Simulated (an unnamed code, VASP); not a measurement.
## I: VASP beside the unnamed code

```
I
1.0
     3.68287   -2.42654    0.00000
     3.68287    2.42654    0.00000
     0.00000    0.00000    9.92232
I
4
Direct
  0.64930 0.35070 0.38440
  0.14930 0.85070 0.11560
  0.35070 0.64930 0.61560
  0.85070 0.14930 0.88440
```

Alike in both runs: task single point; functional BLYP; k mesh 7 × 7 × 3; occupations fermi-dirac, width 0.05 eV; no spin polarisation.

```csv
,VASP,unnamed code
version,VASP 6.6.1,unnamed code
potentials or method,"VASP PAW PBE potentials, release 64 (I)",unnamed-code PAW
plane-wave cutoff (eV),520,420
valence electrons in the cell,28,68
```

```tsv
	VASP	unnamed code	unnamed code less VASP
gap on the k mesh at the Fermi level (eV)	1.24	1.23	-0.003
least direct gap on the mesh (eV)	1.30	1.30	-0.003
pressure (GPa)	2.7	2.7	-0.06
traceless stress, the component that is largest in VASP (GPa)	0.85	0.80	-0.049
rms of the force components (eV/Å)	0.455	0.445	-0.0096
```

VASP's potentials were made for PBE, not for BLYP. Atom by atom the forces differ by 0.010 eV/Å (rms over components). With one functional, cell and mesh, what is left measures potentials, basis and numerics. VASP's potentials hold 28 valence electrons a cell and the unnamed code's 68, so a difference there can come from the potentials and not from the codes.

Spin-orbit coupling is off throughout. Noted on the unnamed code's run: odd divisions of the mesh miss points on the zone boundary, where band edges often lie, so the gap on the mesh can be too wide.

Cost of the runs:

|  | VASP | unnamed code |
| --- | --- | --- |
| wall time | not given | 9.7 s |
| run on | 1 core | 2 threads |
| processor | Intel Xeon 6975P-C (Granite Rapids) | Arm Neoverse V1 |
| launch command | `mpirun -np 1 vasp_std > vasp.out` | `dft run input.yaml --threads 2 --pin off --max-ram 5120MiB --backend cpu --events-out ev --progress --plain --runs-dir out` |

Each run was timed once on a host shared with other jobs, which can slow it. A time includes anything else that the run computed. The unnamed code was a development build. These times show the scale of the cost.
